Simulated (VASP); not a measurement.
# Sn3Te (Pm-3m) in VASP: single point with PBE

Aim: the single point of Sn3Te with PBE.

All numbers are computed with VASP 6.6.1; they aren't measurements. Logs are shortened: lines on timing, memory, paths and dates and some standing lists are left out, and cuts for length are marked.

## 1. The cell of the first run

It takes space group Pm-3m (No. 221, cubic). Conventional cell: a = 4.866 Å, b = 4.866 Å, c = 4.866 Å, α = 90.00°, β = 90.00°, γ = 90.00°. Sn (site symmetry 4/mmm) has 8 Sn at 3.44 Å and 4 Te at 3.44 Å within 4.5 Å. Te (site symmetry m-3m) has 12 Sn at 3.44 Å within 4.5 Å.

## 2. Single point, PBE

The input, INCAR:

```
PREC = Accurate
ENCUT = 500
EDIFF = 1E-6
ISMEAR = 0
SIGMA = 0.15
LREAL = False
LASPH = True
NELM = 120
ALGO = Normal
ISIF = 2
LWAVE = False
LCHARG = False
GGA = PE
NBANDS = 32
GGA_COMPAT = False
```

The input, KPOINTS:

```
regular mesh
0
Gamma
  5 5 5
```

The input, POSCAR:

```
Sn3Te
1.0
    4.8656220000      0.0000000000      0.0000000000
    0.0000000000      4.8656220000      0.0000000000
    0.0000000000      0.0000000000      4.8656220000
Sn Te
3 1
Direct
    0.5000000000      0.5000000000      0.0000000000
    0.5000000000      0.0000000000      0.5000000000
    0.0000000000      0.5000000000      0.5000000000
    0.0000000000      0.0000000000      0.0000000000
```

Potentials or basis: VASP PAW PBE potentials, release 64 (Sn_d, Te).

The run is started by

```sh
cat potpaw_PBE.64/Sn_d/POTCAR potpaw_PBE.64/Te/POTCAR > POTCAR
mpirun -np 1 vasp_std > vasp.out
```

OUTCAR:

```text
PREC = Accurate
   ENCUT = 500
   EDIFF = 1E-6
   ISMEAR = 0
   LREAL = False
   LASPH = True
   NELM = 120
   ISIF = 2
   GGA = PE

 ion  position               nearest neighbor table
   1  0.500  0.500  0.000-   2 3.44   3 3.44   4 3.44   2 3.44   3 3.44   2 3.44   4 3.44   2 3.44
                             3 3.44   4 3.44   3 3.44   4 3.44
   2  0.500  0.000  0.500-   1 3.44   3 3.44   4 3.44   1 3.44   4 3.44   1 3.44   3 3.44   1 3.44
                             3 3.44   4 3.44   4 3.44   3 3.44
   3  0.000  0.500  0.500-   1 3.44   2 3.44   4 3.44   1 3.44   4 3.44   2 3.44   4 3.44   4 3.44
                             1 3.44   2 3.44   1 3.44   2 3.44
   4  0.000  0.000  0.000-   1 3.44   2 3.44   3 3.44   2 3.44   3 3.44   1 3.44   3 3.44   3 3.44
                             1 3.44   2 3.44   2 3.44   1 3.44

  LATTYP: Found a simple cubic cell.
 ALAT       =     4.8656220000

  Lattice vectors:

 A1 = (   4.8656220000,   0.0000000000,   0.0000000000)
 A2 = (   0.0000000000,   4.8656220000,   0.0000000000)
 A3 = (   0.0000000000,   0.0000000000,   4.8656220000)

Analysis of symmetry for initial positions (statically):
=====================================================================
 Subroutine PRICEL returns:
 Original cell was already a primitive cell.

 Routine SETGRP: Setting up the symmetry group for a
 simple cubic supercell.

 Subroutine GETGRP returns: Found 48 space group operations
 (whereof 48 operations were pure point group operations)
 out of a pool of 48 trial point group operations.

The static configuration has the point symmetry O_h .

Analysis of symmetry for dynamics (positions and initial velocities):
=====================================================================
 Subroutine PRICEL returns:
 Original cell was already a primitive cell.

 Routine SETGRP: Setting up the symmetry group for a
 simple cubic supercell.

 Subroutine GETGRP returns: Found 48 space group operations
 (whereof 48 operations were pure point group operations)
 out of a pool of 48 trial point group operations.

The dynamic configuration has the point symmetry O_h .

 Subroutine INISYM returns: Found 48 space group operations
 (whereof 48 operations are pure point group operations),
 and found     1 'primitive' translations

----------------------------------------------------------------------------------------

                                     Primitive cell

  volume of cell :     115.1901

  direct lattice vectors                    reciprocal lattice vectors
     4.865622000  0.000000000  0.000000000     0.205523569  0.000000000  0.000000000
     0.000000000  4.865622000  0.000000000     0.000000000  0.205523569  0.000000000
     0.000000000  0.000000000  4.865622000     0.000000000  0.000000000  0.205523569

  length of vectors
     4.865622000  4.865622000  4.865622000     0.205523569  0.205523569  0.205523569

  position of ions in fractional coordinates (direct lattice)
     0.500000000  0.500000000  0.000000000
     0.500000000  0.000000000  0.500000000
     0.000000000  0.500000000  0.500000000
     0.000000000  0.000000000  0.000000000

  ion indices of the primitive-cell ions
   primitive index   ion index
                 1           1
                 2           2
                 3           3
                 4           4

----------------------------------------------------------------------------------------

 KPOINTS: regular mesh

Automatic generation of k-mesh.
 Grid dimensions read from file:
 generate k-points for:    5    5    5

 Generating k-lattice:

  Cartesian coordinates                     Fractional coordinates (reciprocal lattice)
     0.041104714  0.000000000  0.000000000     0.200000000  0.000000000  0.000000000
     0.000000000  0.041104714  0.000000000     0.000000000  0.200000000  0.000000000
     0.000000000  0.000000000  0.041104714     0.000000000  0.000000000  0.200000000

  Length of vectors
     0.041104714  0.041104714  0.041104714

  Shift w.r.t. Gamma in fractional coordinates (k-lattice)
     0.000000000  0.000000000  0.000000000

 Subroutine IBZKPT returns following result:
 ===========================================

 Found     10 irreducible k-points:

 Following reciprocal coordinates:
            Coordinates               Weight
  0.000000  0.000000  0.000000      1.000000
  0.200000  0.000000  0.000000      6.000000
  0.400000  0.000000  0.000000      6.000000
  0.200000  0.200000  0.000000     12.000000
  0.400000  0.200000  0.000000     24.000000
  0.400000  0.400000  0.000000     12.000000
  0.200000  0.200000  0.200000      8.000000
  0.400000  0.200000  0.200000     24.000000
  0.400000  0.400000  0.200000     24.000000
  0.400000  0.400000  0.400000      8.000000
   k-points           NKPTS =     10   k-points in BZ     NKDIM =     10   number of bands    NBANDS=     32
   number of dos      NEDOS =    301   number of ions     NIONS =      4
   total plane-waves  NPLWV =  46656
   dimension x,y,z NGX =    36 NGY =   36 NGZ =   36
   dimension x,y,z NGXF=    72 NGYF=   72 NGZF=   72
   ions per type =               3   1
   NGX,Y,Z   is equivalent  to a cutoff of  12.30, 12.30, 12.30 a.u.
   NGXF,Y,Z  is equivalent  to a cutoff of  24.60, 24.60, 24.60 a.u.
 SYSTEM =  unknown system
   PREC   = accura    normal or accurate (medium, high low for compatibility)
   ISTART =      0    job   : 0-new  1-cont  2-samecut
   ICHARG =      2    charge: 1-file 2-atom 10-const
   ISPIN  =      1    spin polarized calculation?
   LNONCOLLINEAR =      F non collinear calculations
   LSORBIT =      F    spin-orbit coupling
   LASPH  =      T    aspherical Exc in radial PAW
   ENCUT  =  500.0 eV  36.75 Ry    6.06 a.u.   8.87  8.87  8.87*2*pi/ulx,y,z
   NELM   =    120;   NELMIN=  2; NELMDL= -5     # of ELM steps
   EDIFF  = 0.1E-05   stopping-criterion for ELM
   LREAL  =      F    real-space projection
   EDIFFG = 0.1E-04   stopping-criterion for IOM
   NSW    =      0    number of steps for IOM
   IBRION =     -1    ionic relax: 0-MD 1-quasi-New 2-CG
   NFREE  =      0    steps in history (QN), initial steepest desc. (CG)
   ISIF   =      2    stress and relaxation
   ISYM   =      2    0-nonsym 1-usesym 2-fastsym
   POTIM  = 0.5000    time-step for ionic-motion
   TEBEG  =    0.0;   TEEND  =   0.0 temperature during run
   PSTRESS=    0.0 pullay stress
   NELECT =      48.0000    total number of electrons
   NUPDOWN=      -1.0000    fix difference up-down
   EMIN   =  10.00;   EMAX   =-10.00  energy-range for DOS
   EFERMI =   0.00;   METHOD = LEGACY
   ISMEAR =     0;   SIGMA  =   0.15  broadening in eV -4-tet -1-fermi 0-gaus
   EFERMI_NEDOS =   21; number of points for ismear=-14 and -15
   IALGO  =     38    algorithm
   IMIX   =      4    mixing-type and parameters
     AMIX     =   0.40;   BMIX     =  1.00
     AMIX_MAG =   1.60;   BMIX_MAG =  1.00
  volume/ion in A,a.u.               =      28.80       194.34
  Fermi-wavevector in a.u.,A,eV,Ry     =   1.222785  2.310729 20.343484  1.495204
  Thomas-Fermi vector in A             =   2.357920
   LORBIT       =      0    0 simple, 1 ext, 2 COOP (PROOUT), +10 PAW based schemes
   GGA     = PE    functional components
   LHFCALC =     F    Hartree Fock is set to
   AEXX    =    0.0000 exact exchange contribution
   IVDW    =     0    specifies the selected vdW correction
   LEPSILON=     F    determine dielectric tensor
   LRPA    =     F    only Hartree local field effects (RPA)
 non-spin polarized calculation
 Gauss-broadening in eV      SIGMA  =   0.15
  energy-cutoff  :      500.00
  volume of cell :      115.19
 maximum number of plane-waves:      2945
 NGX is ok and might be reduce to    36

 number of electron      48.0000021 magnetization

 Free energy of the ion-electron system (eV)
  ---------------------------------------------------
  ext. energy  EPLUGINS =         0.00000000
  ---------------------------------------------------
  free energy    TOTEN  =       -14.26176386 eV

  energy without entropy =      -14.20662052  energy(sigma->0) =      -14.23419219

 E-fermi :   7.6351     XC(G=0): -10.0641

 val. band max:        7.6063185623   @ k =   0.4000   0.2000   0.2000
 cond. band min:       7.6554932319   @ k =   0.4000   0.4000   0.0000
 fundamental gap:      0.0491746696
 Fermi energy:         7.6351473034

 k-point     1 :       0.0000    0.0000    0.0000
  band No.  band energies     occupation
      1     -14.0496      2.00000
      2     -14.0496      2.00000
      3     -14.0496      2.00000
      4     -14.0349      2.00000
      5     -14.0349      2.00000
      6     -14.0059      2.00000
[... 24 lines left out ...]
     31      12.4311      0.00000
     32      12.8251      0.00000

 k-point     2 :       0.2000    0.0000    0.0000
  band No.  band energies     occupation
      1     -14.0462      2.00000
      2     -14.0348      2.00000
      3     -14.0348      2.00000
      4     -14.0339      2.00000
      5     -14.0260      2.00000
      6     -13.9957      2.00000
[... 24 lines left out ...]
     31      12.9781      0.00000
     32      13.0174      0.00000

 k-point     3 :       0.4000    0.0000    0.0000
  band No.  band energies     occupation
      1     -14.0397      2.00000
      2     -14.0324      2.00000
      3     -14.0063      2.00000
      4     -14.0063      2.00000
      5     -14.0058      2.00000
      6     -13.9924      2.00000
[... 24 lines left out ...]
     31      11.5806      0.00000
     32      13.5821      0.00000

 k-point     4 :       0.2000    0.2000    0.0000
  band No.  band energies     occupation
      1     -14.0359      2.00000
      2     -14.0355      2.00000
      3     -14.0292      2.00000
      4     -14.0267      2.00000
      5     -14.0127      2.00000
      6     -13.9922      2.00000
[... 164 lines left out ...]
     31      12.2351      0.00000
     32      14.1771      0.00000

 k-point     9 :       0.4000    0.4000    0.2000
  band No.  band energies     occupation
      1     -14.0299      2.00000
      2     -14.0271      2.00000
      3     -14.0268      2.00000
      4     -14.0033      2.00000
      5     -13.9952      2.00000
      6     -13.9859      2.00000
[... 24 lines left out ...]
     31      13.0035      0.00000
     32      14.5514      0.00000

 k-point    10 :       0.4000    0.4000    0.4000
  band No.  band energies     occupation
      1     -14.0415      2.00000
      2     -14.0301      2.00000
      3     -14.0301      2.00000
      4     -14.0195      2.00000
      5     -13.9964      2.00000
      6     -13.9846      2.00000
[... 24 lines left out ...]
     31      12.8602      0.00000
     32      15.3708      0.00000

------------------------ aborting loop because EDIFF is reached ----------------------------------------

  FORCE on cell =-STRESS in cart. coord.  units (eV):
  Direction    XX          YY          ZZ          XY          YZ          ZX
  --------------------------------------------------------------------------------------
  -------------------------------------------------------------------------------------
  Total        0.4344085      0.4344085      0.4344085     -0.0000000     -0.0000000      0.0000000
  in kB        6.0421821      6.0421821      6.0421821     -0.0000000     -0.0000000      0.0000000
  external PRESSURE =       6.0421821 kB  Pullay stress =       0.0000000 kB

 VOLUME and BASIS-vectors are now :
 -----------------------------------------------------------------------------
  energy-cutoff  :      500.00
  volume of cell :      115.19
      direct lattice vectors                 reciprocal lattice vectors
     4.865622000  0.000000000  0.000000000     0.205523569  0.000000000  0.000000000
     0.000000000  4.865622000  0.000000000     0.000000000  0.205523569  0.000000000
     0.000000000  0.000000000  4.865622000     0.000000000  0.000000000  0.205523569

 POSITION                                       TOTAL-FORCE (eV/Angst)
 -----------------------------------------------------------------------------------
      2.43281      2.43281      0.00000         0.000000      0.000000      0.000000
      2.43281      0.00000      2.43281         0.000000      0.000000      0.000000
      0.00000      2.43281      2.43281         0.000000      0.000000      0.000000
      0.00000      0.00000      0.00000         0.000000      0.000000      0.000000
 -----------------------------------------------------------------------------------
    total drift:                                0.000000      0.000000      0.000000

  FREE ENERGIE OF THE ION-ELECTRON SYSTEM (eV)
  ---------------------------------------------------
  free  energy   TOTEN  =       -14.2617638631 eV

  energy  without entropy=      -14.2066205172  energy(sigma->0) =      -14.23419219
```

It took 19 s on 1 thread of Intel Xeon 8481C, shared host; peak memory 0.21 GiB.

Results:

| Quantity | Value |
| --- | --- |
| Free energy | -14.2618 eV |
| Pressure | 0.6 GPa |
| Band gap on the k mesh | zero (bands 24 and 25 overlap by 2.00 eV) |

Levels at points of the mesh, in eV from the Fermi level:
```csv
k point,band 20,band 21,band 22,band 23,band 24,band 25,band 26,band 27,band 28,band 29
"(0.00, 0.00, 0.00)",-4.18,-4.18,-4.18,0.42,0.42,0.42,1.91,1.91,1.91,4.55
```

Caveat: spin-orbit coupling is left out, which moves the levels of the heavy elements.

The gap in the log of VASP goes by the Fermi energy; the results here count the filled bands.